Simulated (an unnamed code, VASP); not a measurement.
**P in VASP and in the unnamed code**

File POSCAR:

```
P
1.0
   -1.5148925440      1.5148925440      1.5148925440
    1.5148925440     -1.5148925440      1.5148925440
    1.5148925440      1.5148925440     -1.5148925440
P
1
Direct
    0.0000000000      0.0000000000      0.0000000000
```

File INCAR.step1:

```
SYSTEM = P
ALGO = Normal ; EDIFF = 1E-4
ENCUT = 600 ; GGA = PE
ISMEAR = 0 ; LASPH = .TRUE.
LCHARG = .FALSE. ; LREAL = .FALSE.
LWAVE = .TRUE. ; NELM = 80
PREC = Accurate ; SIGMA = 0.1
```

File INCAR.step2:

```
SYSTEM = P
ALGO = Normal ; EDIFF = 1E-7
EDIFFG = -0.01 ; ENCUT = 600
IBRION = 2 ; ISIF = 3
ISMEAR = 0 ; ISTART = 1
LASPH = .TRUE. ; LCHARG = .FALSE.
LMIXTAU = .TRUE. ; LREAL = .FALSE.
LWAVE = .FALSE. ; METAGGA = R2SCAN
NELM = 80 ; NSW = 100
PREC = Accurate ; SIGMA = 0.1
```

The input KPOINTS:

```
k-points
0
G
  26 26 26
  0 0 0
```

Input for the unnamed code:

```yaml
crystal:
  lattice:
    - [-1.514892544, 1.514892544, 1.514892544]
    - [1.514892544, -1.514892544, 1.514892544]
    - [1.514892544, 1.514892544, -1.514892544]
  atoms:
    - { symbol: P, position: [0.0, 0.0, 0.0] }
basis:
  ecutwfc: 500
kpoints:
  mp_grid: { grid: [26, 26, 26] }
hamiltonian:
  xc: r2scan
scf:
  occupations: { method: gaussian, width: 0.1 }
output:
  forces: true
  stress: true
  eigenvalues: true
relax:
  adjacent_minimum: "off"
  f_tol: 0.01
  max_steps: 80
  cell: { stress_tol: 0.05 }
```

Alike in both runs: task relaxation of cell and atoms; functional r2SCAN; k mesh 26 × 26 × 26; occupations gaussian, width 0.1 eV; no spin polarisation.

```csv
,VASP,unnamed code
version,VASP 6.6.1,unnamed code
potentials or method,"VASP PAW PBE potentials, release 64 (P)","scalar-relativistic, plane waves, PAW"
plane-wave cutoff (eV),600,500
valence electrons in the cell,5,5
```

|  | VASP | unnamed code | unnamed code less VASP |
| --- | --- | --- | --- |
| gap on the k mesh at the Fermi level, each at its own relaxed structure (eV) | none | none | - |
| relaxed volume (Å³/atom) | 14.33 | 14.35 | +0.016 |
| relaxed length of the cell vector where the two differ most in proportion (Å) | 2.650 | 2.651 | +0.0010 |

VASP's potentials were made for PBE, not for r2SCAN. A gap of «none» marks a metal or a gap that the smearing closes.
